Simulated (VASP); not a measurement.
# MnPtO6 (R-3) in VASP: single point with r2SCAN+U

Aim: the single point of MnPtO6 with r2SCAN+U.

Everything below comes from runs of VASP 6.6.1. Logs are shortened: lines on timing, memory, paths and dates and some standing lists are left out, and cuts for length are marked.

### 1 The cell of the first run

The structure is trigonal, space group R-3 (No. 148). The conventional cell has a = 4.686 Å, b = 4.686 Å, c = 13.002 Å, α = 90.00°, β = 90.00°, γ = 120.00°. Within 2.5 Å of Mn (site symmetry -3) lie 6 O at 1.86 Å. Within 2.4 Å of O (site symmetry 1) lie 1 Pt at 1.81 Å and 1 Mn at 1.86 Å. Within 2.4 Å of Pt (site symmetry -3) lie 6 O at 1.81 Å.

### 2 Single point, r2SCAN+U

Input file POSCAR:

```
MnPtO6
1.0
    4.6856717400      0.0000000000      0.0000000000
   -2.3428358700      4.0579152600      0.0000000000
   -2.3428358700      1.3526387500      4.3340087600
Mn O Pt
1 6 1
Direct
    0.5000000000      0.5000000000      0.5000000000
    0.2420000000      0.1180000000      0.7510000000
    0.8820000000      0.3730000000      0.7510000000
    0.6270000000      0.7580000000      0.7510000000
    0.7580000000      0.8820000000      0.2490000000
    0.1180000000      0.6270000000      0.2490000000
    0.3730000000      0.2420000000      0.2490000000
    0.0000000000      0.0000000000      0.0000000000
```

Input file INCAR.step1:

```
SYSTEM = MnPtO6
ALGO = Normal ; EDIFF = 1E-5
ENCUT = 660 ; GGA = PE
GGA_COMPAT = .False. ; ISMEAR = -1
LASPH = .True. ; LCHARG = .False.
LDAU = .True. ; LDAUJ = 0 0 0
LDAUL = 2 -1 -1 ; LDAUTYPE = 2
LDAUU = 5.1 0 0 ; LMAXMIX = 4
LREAL = .False. ; LWAVE = .True.
NBANDS = 44 ; NELM = 200
PREC = Accurate ; SIGMA = 0.1
```

Input file INCAR.step2:

```
SYSTEM = MnPtO6
ALGO = Normal ; EDIFF = 1E-6
ENCUT = 660 ; GGA_COMPAT = .False.
ISIF = 2 ; ISMEAR = -1
ISTART = 1 ; LASPH = .True.
LCHARG = .False. ; LDAU = .True.
LDAUJ = 0 0 0 ; LDAUL = 2 -1 -1
LDAUPRINT = 1 ; LDAUTYPE = 2
LDAUU = 5.1 0 0 ; LMAXMIX = 4
LMIXTAU = .True. ; LREAL = .False.
LWAVE = .False. ; METAGGA = R2SCAN
NBANDS = 44 ; NELM = 200
PREC = Accurate ; SIGMA = 0.1
```

Input file KPOINTS:

```
k-points
0
Gamma
  5 5 5
  0 0 0
```

Potentials or basis: VASP PAW PBE potentials, release 64 (Mn_sv, O, Pt_sv_GW).

Launch:

```console
> cat potpaw_PBE.64/Mn_sv/POTCAR potpaw_PBE.64/O/POTCAR potpaw_PBE.64/Pt_sv_GW/POTCAR > POTCAR
> cp INCAR.step1 INCAR
> mpirun -np 1 vasp_std > vasp.out
> cp INCAR.step2 INCAR
> mpirun -np 1 vasp_std > vasp.out
```

OUTCAR:

```text
SYSTEM = MnPtO6
   EDIFF = 1E-6
   ENCUT = 660
   ISIF = 2
   ISMEAR = -1
   ISTART = 1
   LASPH = .True.
   LREAL = .False.
   METAGGA = R2SCAN
   NELM = 200
   PREC = Accurate

 ion  position               nearest neighbor table
   1  0.500  0.500  0.500-   3 1.86   6 1.86   5 1.86   2 1.86   4 1.86   7 1.86
   2  0.242  0.118  0.751-   8 1.81   1 1.86
   3  0.882  0.373  0.751-   8 1.81   1 1.86
   4  0.627  0.758  0.751-   8 1.81   1 1.86
   5  0.758  0.882  0.249-   8 1.81   1 1.86
   6  0.118  0.627  0.249-   8 1.81   1 1.86
   7  0.373  0.242  0.249-   8 1.81   1 1.86
   8  0.000  0.000  0.000-   2 1.81   5 1.81   3 1.81   6 1.81   4 1.81   7 1.81

  LATTYP: Found a trigonal (rhomboedric) cell.
 ALAT       =     5.1090266125
 COS(alpha) =     0.5794300910

  Lattice vectors:

 A1 = (   0.0000000000,  -2.7052765100,   4.3340087600)
 A2 = (   2.3428358700,   1.3526387500,   4.3340087600)
 A3 = (  -2.3428358700,   1.3526387500,   4.3340087600)

Analysis of symmetry for initial positions (statically):
=====================================================================
 Subroutine PRICEL returns:
 Original cell was already a primitive cell.

 Routine SETGRP: Setting up the symmetry group for a
 trigonal (rhombohedral) supercell.

 Subroutine GETGRP returns: Found  6 space group operations
 (whereof  6 operations were pure point group operations)
 out of a pool of 12 trial point group operations.

The static configuration has the point symmetry S_6 .

Analysis of symmetry for dynamics (positions and initial velocities):
=====================================================================
 Subroutine PRICEL returns:
 Original cell was already a primitive cell.

 Routine SETGRP: Setting up the symmetry group for a
[... 167 lines left out ...]
 -0.0000  0.1318  0.0000 -0.2007  0.4918

spin component  2

  0.4918  0.2007 -0.0000  0.1318 -0.0000
  0.2007  0.5216  0.0000 -0.0000  0.1318
 -0.0000  0.0000  0.1904 -0.0000  0.0000
  0.1318 -0.0000 -0.0000  0.5216 -0.2007
 -0.0000  0.1318  0.0000 -0.2007  0.4918

 occupancies and eigenvectors

  o =  0.1904  v = -0.0000 -0.0000 -1.0000  0.0000  0.0000  0.0000  0.0000  0.0000  0.0000  0.0000      0.0000  0.0000  0.0000  0.0000  0.0000  0.0000  0.0000  0.0000  0.0000  0.0000
  o =  0.1904  v =  0.0000  0.0000  0.0000  0.0000  0.0000 -0.0000 -0.0000 -1.0000  0.0000  0.0000      0.0000  0.0000  0.0000  0.0000  0.0000  0.0000  0.0000  0.0000  0.0000  0.0000
  o =  0.2662  v =  0.4335 -0.0385 -0.0000 -0.6838 -0.5856  0.0000  0.0000  0.0000  0.0000  0.0000      0.0000  0.0000  0.0000  0.0000  0.0000  0.0000  0.0000  0.0000  0.0000  0.0000
  o =  0.2662  v =  0.0000  0.0000  0.0000  0.0000  0.0000  0.4335 -0.0385 -0.0000 -0.6838 -0.5856      0.0000  0.0000  0.0000  0.0000  0.0000  0.0000  0.0000  0.0000  0.0000  0.0000
  o =  0.2662  v =  0.0000  0.0000  0.0000  0.0000  0.0000  0.5856 -0.6838  0.0000  0.0385  0.4335      0.0000  0.0000  0.0000  0.0000  0.0000  0.0000  0.0000  0.0000  0.0000  0.0000
  o =  0.2662  v =  0.5856 -0.6838  0.0000  0.0385  0.4335  0.0000  0.0000  0.0000  0.0000  0.0000      0.0000  0.0000  0.0000  0.0000  0.0000  0.0000  0.0000  0.0000  0.0000  0.0000
  o =  0.7473  v =  0.0000  0.0000  0.0000  0.0000  0.0000  0.3422 -0.0421 -0.0000  0.7274 -0.5933      0.0000  0.0000  0.0000  0.0000  0.0000  0.0000  0.0000  0.0000  0.0000  0.0000
  o =  0.7473  v =  0.3422 -0.0421 -0.0000  0.7274 -0.5933  0.0000  0.0000  0.0000  0.0000  0.0000      0.0000  0.0000  0.0000  0.0000  0.0000  0.0000  0.0000  0.0000  0.0000  0.0000
  o =  0.7473  v =  0.0000  0.0000  0.0000  0.0000  0.0000 -0.5933 -0.7274 -0.0000 -0.0421 -0.3422      0.0000  0.0000  0.0000  0.0000  0.0000  0.0000  0.0000  0.0000  0.0000  0.0000
  o =  0.7473  v = -0.5933 -0.7274 -0.0000 -0.0421 -0.3422  0.0000  0.0000  0.0000  0.0000  0.0000      0.0000  0.0000  0.0000  0.0000  0.0000  0.0000  0.0000  0.0000  0.0000  0.0000

 number of electron      69.0000004 magnetization

 Free energy of the ion-electron system (eV)
  ---------------------------------------------------
  ext. energy  EPLUGINS =         0.00000000
  ---------------------------------------------------
  free energy    TOTEN  =       -98.98872024 eV

  energy without entropy =      -98.79344108  energy(sigma->0) =      -98.89108066

 E-fermi :   3.5742     XC(G=0): -12.1640

 val. band max:        3.5486008965   @ k =   0.4000   0.0000  -0.0000
 cond. band min:       3.5946338642   @ k =   0.2000   0.4000   0.2000
 fundamental gap:      0.0460329676
 Fermi energy:         3.5741791665

 k-point     1 :       0.0000    0.0000    0.0000
  band No.  band energies     occupation
      1    -100.9363      2.00000
      2     -79.4785      2.00000
      3     -54.4610      2.00000
      4     -54.3264      2.00000
      5     -54.3263      2.00000
      6     -47.3484      2.00000
[... 1070 lines left out ...]
     43      15.8322      0.00000
     44      16.6831      0.00000

------------------------ aborting loop because EDIFF is reached ----------------------------------------

  FORCE on cell =-STRESS in cart. coord.  units (eV):
  Direction    XX          YY          ZZ          XY          YZ          ZX
  --------------------------------------------------------------------------------------
  -------------------------------------------------------------------------------------
  Total        9.8209823      9.8210041      4.8964705     -0.0000038      0.0000004     -0.0000000
  in kB      190.9417479    190.9421713     95.1982800     -0.0000738      0.0000072     -0.0000000
  external PRESSURE =     159.0273997 kB  Pullay stress =       0.0000000 kB

 VOLUME and BASIS-vectors are now :
 -----------------------------------------------------------------------------
  energy-cutoff  :      660.00
  volume of cell :       82.41
      direct lattice vectors                 reciprocal lattice vectors
     4.685671740  0.000000000  0.000000000     0.213416572  0.123215979  0.076911080
    -2.342835870  4.057915260  0.000000000     0.000000000  0.246431957 -0.076911108
    -2.342835870  1.352638750  4.334008760     0.000000000  0.000000000  0.230733267

 POSITION                                       TOTAL-FORCE (eV/Angst)
 -----------------------------------------------------------------------------------
      0.00000      2.70528      2.16700        -0.000000     -0.000000     -0.000000
     -0.90199      1.49467      3.25484         2.890083      0.117195     -1.678863
      1.49941      2.52943      3.25484        -1.546535      2.444290     -1.678863
     -0.59742      4.09173      3.25484        -1.343547     -2.561486     -1.678863
      0.90199      3.91589      1.07917        -2.890083     -0.117195      1.678863
     -1.49941      2.88112      1.07917         1.546535     -2.444290      1.678863
      0.59742      1.31882      1.07917         1.343547      2.561486      1.678863
      0.00000      0.00000      0.00000        -0.000000     -0.000000     -0.000000
 -----------------------------------------------------------------------------------
    total drift:                               -0.000000      0.000000      0.000000

  FREE ENERGIE OF THE ION-ELECTRON SYSTEM (eV)
  ---------------------------------------------------
  free  energy   TOTEN  =       -98.9887202423 eV

  energy  without entropy=      -98.7934410805  energy(sigma->0) =      -98.89108066
```

OUTCAR.step1:

```text
SYSTEM = MnPtO6
   EDIFF = 1E-5
   ENCUT = 660
   GGA = PE
   ISMEAR = -1
   LASPH = .True.
[... 1325 lines left out ...]
     -1.49941      2.88112      1.07917         1.892789     -2.744541      2.089266
      0.59742      1.31882      1.07917         1.430445      3.011476      2.089266
      0.00000      0.00000      0.00000         0.000000      0.000000     -0.000000
 -----------------------------------------------------------------------------------
    total drift:                               -0.000000      0.000000      0.000000

  FREE ENERGIE OF THE ION-ELECTRON SYSTEM (eV)
  ---------------------------------------------------
  free  energy   TOTEN  =       -41.4600212187 eV

  energy  without entropy=      -41.2465684421  energy(sigma->0) =      -41.35329483
```

OSZICAR.step1:

```text
N       E                     dE             d eps       ncg     rms          rms(c)
DAV:   1     0.109184874092E+04    0.10918E+04   -0.45360E+04  2196   0.298E+03
DAV:   2     0.400412396206E+02   -0.10518E+04   -0.10102E+04  2220   0.702E+02
DAV:   3    -0.643833647043E+02   -0.10442E+03   -0.10130E+03  2584   0.227E+02
DAV:   4    -0.708357208269E+02   -0.64524E+01   -0.63931E+01  3400   0.497E+01
[... 15 lines left out ...]
DAV:  20    -0.414592338696E+02   -0.47539E-02   -0.68090E-02  3024   0.128E+00    0.888E-01
DAV:  21    -0.414602279666E+02   -0.99410E-03   -0.23084E-03  2948   0.408E-01    0.616E-01
DAV:  22    -0.414600264481E+02    0.20152E-03   -0.10477E-03  3168   0.257E-01    0.294E-01
DAV:  23    -0.414600215086E+02    0.49395E-05   -0.17617E-04  2616   0.689E-02    0.249E-01
DAV:  24    -0.414600212187E+02    0.28991E-06   -0.77236E-05  1448   0.465E-02
   1 F= -.41460021E+02 E0= -.41353295E+02  d E =-.213453E+00
```

Wall time 6.9 min (1 thread of Intel Xeon 6975P-C (Granite Rapids), shared host); peak memory 0.36 GiB.

What came out:

```yaml
Free_energy: -98.9887 eV
Pressure: 15.9 GPa
Largest_force: 3.344 eV/Å
Band_gap_on_the_k_mesh: zero (an odd number of electrons rules out a gap without spin polarisation)
```

Forces on the atoms (eV/Å):
```
Mn   0.000  0.000  0.000
O    2.890  0.117 -1.679
O   -1.547  2.444 -1.679
O   -1.344 -2.561 -1.679
O   -2.890 -0.117  1.679
O    1.547 -2.444  1.679
O    1.344  2.561  1.679
Pt   0.000  0.000  0.000
```

Stress tensor (GPa, compression positive):
```
19.09  0.00  0.00
 0.00 19.09  0.00
 0.00  0.00  9.52
```

Eigenvalues of the final occupation matrices:
```csv
site,spin,trace,eigenvalues
site 1 d,1,2.22,0.19 0.27 0.27 0.75 0.75
site 1 d,2,2.22,0.19 0.27 0.27 0.75 0.75
```

Caveat: the cell stands under pressure; the PAW data sets were made with another functional, which shifts forces and pressure a little; spin-orbit coupling is left out, which moves the levels of the heavy elements; an odd number of electrons without spin polarisation forces a metal; a magnetic or distorted state may lie lower; the run has no spin polarisation; U without spin polarisation on a metal has little footing.
